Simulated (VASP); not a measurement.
# CdTe in VASP: further runs

The runs below take CdTe through single point, with PBE+D3(BJ).

All numbers are computed with VASP 6.6.1; they aren't measurements. Logs are shortened: lines on timing, memory, paths and dates and some standing lists are left out, and cuts for length are marked.

## (1) The cell of the first run

The cell holds a slab with vacuum, 4 atoms: a = 4.680 Å, b = 4.680 Å, c = 18.560 Å, α = 90.00°, β = 90.00°, γ = 120.00°.

## (2) Single point, PBE+D3(BJ) (layers slid over each other)

Input file INCAR:

```
PREC     = Accurate       # precision mode
ENCUT    = 400            # plane-wave cutoff, eV
EDIFF    = 1E-6           # SCF threshold, eV
ISMEAR   = 0              # smearing method
SIGMA    = 0.05           # smearing width, eV
LREAL    = F              # projectors in reciprocal space
LASPH    = T              # aspherical terms in the spheres
NELM     = 120            # most SCF steps
ALGO     = Normal         # electronic algorithm
ISIF     = 2              # what is computed and relaxed
LWAVE    = F              # write WAVECAR
LCHARG   = T              # write CHGCAR
LDIPOL   = T            
IDIPOL   = 3            
DIPOL    = 0.5 0.5 0.375
GGA      = PE             # functional
IVDW     = 12             # dispersion correction
LELF     = T              # ELF
LVHAR    = T            
LVACPOTAV= T            
NBANDS   = 26             # bands
GGA_COMPAT= F            
NELMDL   = -8
```

Input file KPOINTS:

```
regular mesh
0
Gamma
  6 6 1
```

Input file POSCAR:

```
CdTe
1.0
    4.6795460501      0.0000000000      0.0000000000
   -2.3397730250      4.0526057576      0.0000000000
    0.0000000000      0.0000000000     18.5599064158
Cd Te
2 2
Direct
    0.3333333333      0.6666666667      0.2710117764
    0.1111111111      1.2222222222      0.5070018245
    0.6666666667      0.3333333333      0.2424581191
    0.4444444444      0.8888888889      0.4784481672
```

Potentials or basis: VASP PAW PBE potentials, release 64 (Cd, Te).

Command:

```console
cat potpaw_PBE.64/Cd/POTCAR potpaw_PBE.64/Te/POTCAR > POTCAR
mpirun -np 1 vasp_std > vasp.out
```

OUTCAR:

```text
PREC = Accurate
   ENCUT = 400
   EDIFF = 1E-6
   ISMEAR = 0
   LREAL = F
   LASPH = T
   NELM = 120
   ISIF = 2
   GGA = PE
   IVDW = 12
   NELMDL = -8
 IVDW          = 12

 ion  position               nearest neighbor table
   1  0.333  0.667  0.271-   3 2.75   3 2.75   3 2.75
   2  0.111  0.222  0.507-   4 2.75   4 2.75   4 2.75
   3  0.667  0.333  0.242-   1 2.75   1 2.75   1 2.75
   4  0.444  0.889  0.478-   2 2.75   2 2.75   2 2.75

  LATTYP: Found a hexagonal cell.
 ALAT       =     4.6795460501
 C/A-ratio  =     3.9661766798

  Lattice vectors:

 A1 = (   4.6795460501,   0.0000000000,   0.0000000000)
 A2 = (  -2.3397730250,   4.0526057576,   0.0000000000)
 A3 = (   0.0000000000,   0.0000000000,  18.5599064158)

Analysis of symmetry for initial positions (statically):
=====================================================================
 Subroutine PRICEL returns:
 Original cell was already a primitive cell.

 Routine SETGRP: Setting up the symmetry group for a
 hexagonal supercell.

 Subroutine GETGRP returns: Found  2 space group operations
 (whereof  2 operations were pure point group operations)
 out of a pool of 24 trial point group operations.

The static configuration has the point symmetry C_1h.

Analysis of symmetry for dynamics (positions and initial velocities):
=====================================================================
 Subroutine PRICEL returns:
 Original cell was already a primitive cell.

 Routine SETGRP: Setting up the symmetry group for a
 hexagonal supercell.

 Subroutine GETGRP returns: Found  2 space group operations
 (whereof  2 operations were pure point group operations)
 out of a pool of 24 trial point group operations.

The dynamic configuration has the point symmetry C_1h.

 Subroutine INISYM returns: Found  2 space group operations
 (whereof  2 operations are pure point group operations),
 and found     1 'primitive' translations

----------------------------------------------------------------------------------------

                                     Primitive cell

  volume of cell :     351.9767

  direct lattice vectors                    reciprocal lattice vectors
     4.679546050  0.000000000  0.000000000     0.213695942  0.123377409  0.000000000
    -2.339773025  4.052605758  0.000000000     0.000000000  0.246754819  0.000000000
     0.000000000  0.000000000 18.559906416     0.000000000  0.000000000  0.053879582

  length of vectors
     4.679546050  4.679546050 18.559906416     0.246754819  0.246754819  0.053879582

  position of ions in fractional coordinates (direct lattice)
     0.333333333  0.666666667  0.271011776
     0.111111111  0.222222222  0.507001825
     0.666666667  0.333333333  0.242458119
     0.444444444  0.888888889  0.478448167

  ion indices of the primitive-cell ions
   primitive index   ion index
                 1           1
                 2           2
                 3           3
                 4           4

----------------------------------------------------------------------------------------

 KPOINTS: regular mesh

Automatic generation of k-mesh.
 Grid dimensions read from file:
 generate k-points for:    6    6    1

 Generating k-lattice:

  Cartesian coordinates                     Fractional coordinates (reciprocal lattice)
     0.035615990  0.020562902  0.000000000     0.166666667  0.000000000  0.000000000
     0.000000000  0.041125803  0.000000000     0.000000000  0.166666667  0.000000000
     0.000000000  0.000000000  0.053879582     0.000000000  0.000000000  1.000000000

  Length of vectors
     0.041125803  0.041125803  0.053879582

  Shift w.r.t. Gamma in fractional coordinates (k-lattice)
     0.000000000  0.000000000  0.000000000

 Subroutine IBZKPT returns following result:
 ===========================================

 Found     13 irreducible k-points:

 Following reciprocal coordinates:
            Coordinates               Weight
  0.000000  0.000000  0.000000      1.000000
  0.166667  0.000000  0.000000      4.000000
  0.000000  0.166667  0.000000      2.000000
  0.333333 -0.000000  0.000000      4.000000
  0.000000  0.333333  0.000000      2.000000
  0.500000 -0.000000  0.000000      2.000000
  0.000000  0.500000  0.000000      1.000000
  0.166667  0.166667  0.000000      4.000000
 -0.333333  0.166667  0.000000      2.000000
  0.333333  0.166667  0.000000      4.000000
 -0.166667  0.500000  0.000000      4.000000
  0.500000  0.333333  0.000000      4.000000
  0.333333  0.333333  0.000000      2.000000
   k-points           NKPTS =     13   k-points in BZ     NKDIM =     13   number of bands    NBANDS=     26
   number of dos      NEDOS =    301   number of ions     NIONS =      4
   total plane-waves  NPLWV = 129024
   dimension x,y,z NGX =    32 NGY =   32 NGZ =  126
   dimension x,y,z NGXF=    64 NGYF=   64 NGZF=  252
   ions per type =               2   2
   NGX,Y,Z   is equivalent  to a cutoff of  11.37, 11.37, 11.29 a.u.
   NGXF,Y,Z  is equivalent  to a cutoff of  22.74, 22.74, 22.57 a.u.
 SYSTEM =  unknown system
   PREC   = accura    normal or accurate (medium, high low for compatibility)
   ISTART =      0    job   : 0-new  1-cont  2-samecut
   ICHARG =      2    charge: 1-file 2-atom 10-const
   ISPIN  =      1    spin polarized calculation?
   LNONCOLLINEAR =      F non collinear calculations
   LSORBIT =      F    spin-orbit coupling
   LASPH  =      T    aspherical Exc in radial PAW
   ENCUT  =  400.0 eV  29.40 Ry    5.42 a.u.   7.63  7.63 30.27*2*pi/ulx,y,z
   NELM   =    120;   NELMIN=  2; NELMDL= -8     # of ELM steps
   EDIFF  = 0.1E-05   stopping-criterion for ELM
   LREAL  =      F    real-space projection
   EDIFFG = 0.1E-04   stopping-criterion for IOM
   NSW    =      0    number of steps for IOM
   IBRION =     -1    ionic relax: 0-MD 1-quasi-New 2-CG
   NFREE  =      0    steps in history (QN), initial steepest desc. (CG)
   ISIF   =      2    stress and relaxation
   ISYM   =      2    0-nonsym 1-usesym 2-fastsym
   POTIM  = 0.5000    time-step for ionic-motion
   TEBEG  =    0.0;   TEEND  =   0.0 temperature during run
   PSTRESS=    0.0 pullay stress
   NELECT =      36.0000    total number of electrons
   NUPDOWN=      -1.0000    fix difference up-down
   EMIN   =  10.00;   EMAX   =-10.00  energy-range for DOS
   EFERMI =   0.00;   METHOD = LEGACY
   ISMEAR =     0;   SIGMA  =   0.05  broadening in eV -4-tet -1-fermi 0-gaus
   EFERMI_NEDOS =   21; number of points for ismear=-14 and -15
   IALGO  =     38    algorithm
   IMIX   =      4    mixing-type and parameters
     AMIX     =   0.40;   BMIX     =  1.00
     AMIX_MAG =   1.60;   BMIX_MAG =  1.00
  volume/ion in A,a.u.               =      87.99       593.81
  Fermi-wavevector in a.u.,A,eV,Ry     =   0.765604  1.446782  7.975055  0.586150
  Thomas-Fermi vector in A             =   1.865761
   LORBIT       =      0    0 simple, 1 ext, 2 COOP (PROOUT), +10 PAW based schemes
   GGA     = PE    functional components
   LHFCALC =     F    Hartree Fock is set to
   AEXX    =    0.0000 exact exchange contribution
   IVDW    =    12    specifies the selected vdW correction
   LEPSILON=     F    determine dielectric tensor
   LRPA    =     F    only Hartree local field effects (RPA)
 non-spin polarized calculation
 Gauss-broadening in eV      SIGMA  =   0.05
  energy-cutoff  :      400.00
  volume of cell :      351.98
 maximum number of plane-waves:      6421
 NGX is ok and might be reduce to    32
   NGX = 15   NGY = 15   NGZ = 61

 number of electron      36.0000001 magnetization

 dipolmoment           0.000000      0.000000     -0.182580 electrons x Angstroem

 Free energy of the ion-electron system (eV)
  ---------------------------------------------------
  ext. energy  EPLUGINS =         0.00000000
  ---------------------------------------------------
  free energy    TOTEN  =        -8.66664091 eV

  energy without entropy =       -8.66664090  energy(sigma->0) =       -8.66664090

 E-fermi :  -1.8774     XC(G=0):  -4.0869

 val. band max:       -2.0710874108   @ k =   0.0000   0.0000   0.0000
 cond. band min:      -1.6866144565   @ k =   0.0000   0.0000   0.0000
 fundamental gap:      0.3844729543
 Fermi energy:        -1.8774316745

 k-point     1 :       0.0000    0.0000    0.0000
  band No.  band energies     occupation
      1     -13.4325      2.00000
      2     -12.4353      2.00000
      3     -11.0630      2.00000
      4     -11.0618      2.00000
      5     -10.7990      2.00000
      6     -10.7967      2.00000
[... 18 lines left out ...]
     25       2.8820      0.00000
     26       3.2592      0.00000

 k-point     2 :       0.1667    0.0000    0.0000
  band No.  band energies     occupation
      1     -13.3613      2.00000
      2     -12.3640      2.00000
      3     -11.0327      2.00000
      4     -11.0284      2.00000
      5     -10.8109      2.00000
      6     -10.7976      2.00000
[... 18 lines left out ...]
     25       3.0142      0.00000
     26       3.1999      0.00000

 k-point     3 :       0.0000    0.1667    0.0000
  band No.  band energies     occupation
      1     -13.3613      2.00000
      2     -12.3641      2.00000
      3     -11.0315      2.00000
      4     -11.0292      2.00000
      5     -10.8090      2.00000
      6     -10.7995      2.00000
[... 18 lines left out ...]
     25       3.0005      0.00000
     26       3.2071      0.00000

 k-point     4 :       0.3333   -0.0000    0.0000
  band No.  band energies     occupation
      1     -13.2208      2.00000
      2     -12.2235      2.00000
      3     -10.9718      2.00000
      4     -10.9451      2.00000
      5     -10.8294      2.00000
      6     -10.7961      2.00000
[... 18 lines left out ...]
     25       3.8725      0.00000
     26       4.3147      0.00000
[... 177 lines left out ...]
      1     -13.1529      2.00000
      2     -12.1559      2.00000
      3     -10.9473      2.00000
      4     -10.9044      2.00000
      5     -10.8321      2.00000
      6     -10.8016      2.00000
[... 18 lines left out ...]
     25       3.8275      0.00000
     26       4.3648      0.00000

 k-point    12 :       0.5000    0.3333    0.0000
  band No.  band energies     occupation
      1     -13.1529      2.00000
      2     -12.1557      2.00000
      3     -10.9471      2.00000
      4     -10.9063      2.00000
      5     -10.8339      2.00000
      6     -10.7993      2.00000
[... 18 lines left out ...]
     25       3.9265      0.00000
     26       4.3222      0.00000

 k-point    13 :       0.3333    0.3333    0.0000
  band No.  band energies     occupation
      1     -13.1199      2.00000
      2     -12.1229      2.00000
      3     -10.9263      2.00000
      4     -10.8990      2.00000
      5     -10.8327      2.00000
      6     -10.8104      2.00000
[... 18 lines left out ...]
     25       3.7940      0.00000
     26       4.2999      0.00000

------------------------ aborting loop because EDIFF is reached ----------------------------------------

 Edisp (eV)   -0.82511

 E8    (eV) :    -0.3806

  FORCE on cell =-STRESS in cart. coord.  units (eV):
  Direction    XX          YY          ZZ          XY          YZ          ZX
  --------------------------------------------------------------------------------------
  -------------------------------------------------------------------------------------
  Total      -0.20039    -0.13202    -0.99163    -0.00000    -0.26725    -0.00000
  in kB      -0.91214    -0.60095    -4.51385    -0.00000    -1.21649    -0.00000
  external pressure =       -2.01 kB  Pullay stress =        0.00 kB

 VOLUME and BASIS-vectors are now :
 -----------------------------------------------------------------------------
  energy-cutoff  :      400.00
  volume of cell :      351.98
      direct lattice vectors                 reciprocal lattice vectors
     4.679546050  0.000000000  0.000000000     0.213695942  0.123377409  0.000000000
    -2.339773025  4.052605758  0.000000000     0.000000000  0.246754819  0.000000000
     0.000000000  0.000000000 18.559906416     0.000000000  0.000000000  0.053879582

 POSITION                                       TOTAL-FORCE (eV/Angst)
 -----------------------------------------------------------------------------------
     -0.00000      2.70174      5.02995         0.000000      0.016283      0.184153
      0.00000      0.90058      9.40991         0.000000      0.019353     -0.043855
      2.33977      1.35087      4.50000         0.000000      0.048882     -0.002435
     -0.00000      3.60232      8.87995        -0.000000     -0.084518     -0.137862
 -----------------------------------------------------------------------------------
    total drift:                                0.000001      0.000838      0.001178

  FREE ENERGIE OF THE ION-ELECTRON SYSTEM (eV)
  ---------------------------------------------------
  free  energy   TOTEN  =        -9.4917553257 eV

  energy  without entropy=       -9.4917553249  energy(sigma->0) =       -9.49175533

 vacuum level on the upper side and lower side of the slab         1.958         3.699
```

It took 3.3 min on 1 thread of Intel Xeon 8481C, shared host; peak memory 0.39 GiB.

What came out:

* Free energy: -9.4918 eV
* Largest force: 0.185 eV/Å
* Band gap on the k mesh: 0.38 eV
* Dispersion energy per atom: -0.206 eV

Forces in eV/Å, atoms in the order of the input:
```
Cd   0.000  0.016  0.184
Cd   0.000  0.019 -0.044
Te   0.000  0.049 -0.002
Te   0.000 -0.085 -0.138
```

Caveat: the cell differs from its parent crystal (layers slid over each other); semilocal functionals underestimate gaps, and a narrow one can read as zero; spin-orbit coupling is left out, which moves the levels of the heavy elements.

## (3) Single point, PBE+D3(BJ) (layers slid over each other)

Input file INCAR:

```
SYSTEM = CdTe
PREC = Accurate ; ENCUT = 400
EDIFF = 1E-6 ; ISMEAR = 0
SIGMA = 0.05 ; LREAL = .False.
LASPH = .True. ; NELM = 120
ALGO = Normal ; ISIF = 2
LWAVE = .False. ; LCHARG = .False.
LDIPOL = .True. ; IDIPOL = 3
DIPOL = 0.5 0.5 0.375 ; GGA = PE
IVDW = 12 ; NBANDS = 26
GGA_COMPAT = .False. ; NELMDL = -8
```

Input file KPOINTS:

```
regular mesh
0
Gamma
  6 6 1
  0 0 0
```

Input file POSCAR:

```
CdTe
1.0
    4.6795460501      0.0000000000      0.0000000000
   -2.3397730250      4.0526057576      0.0000000000
    0.0000000000      0.0000000000     18.5599064158
Cd Te
2 2
Direct
    0.3333333333      0.6666666667      0.2710117764
    0.2222222222      1.4444444444      0.5070018245
    0.6666666667      0.3333333333      0.2424581191
    0.5555555556      1.1111111111      0.4784481672
```

Potentials or basis: VASP PAW PBE potentials, release 64 (Cd, Te).

Command:

```console
cat potpaw_PBE.64/Cd/POTCAR potpaw_PBE.64/Te/POTCAR > POTCAR
mpirun -np 1 vasp_std > vasp.out
```

It took 4.5 min on 1 thread of Intel Xeon 8481C, shared host; peak memory 0.38 GiB.

It converged, with:

| Property | Result |
| --- | --- |
| Free energy | -9.4210 eV |
| Largest force | 0.108 eV/Å |
| Band gap on the k mesh | 0.57 eV |
| Dispersion energy per atom | -0.207 eV |

Forces on the atoms (eV/Å):
```
Cd   0.000  0.012  0.100
Cd   0.000  0.014  0.012
Te   0.000  0.064 -0.051
Te   0.000 -0.090 -0.060
```

Levels at points of the mesh, in eV from the valence-band top:
```csv
k point,band 15,band 16,band 17,band 18,band 19,band 20,band 21,band 22
"(0.00, 0.00, 0.00)",-0.76,-0.75,0.00,0.00,0.57,1.32,3.38,4.59
"(0.50, 0.00, 0.00)",-1.84,-1.27,-1.07,-0.19,1.81,2.30,2.92,3.83
"(0.00, 0.50, 0.00)",-1.84,-1.20,-1.08,-0.26,1.72,2.29,3.08,3.79
```

Caveat: the cell differs from its parent crystal (layers slid over each other); semilocal functionals underestimate gaps, and a narrow one can read as zero; spin-orbit coupling is left out, which moves the levels of the heavy elements.
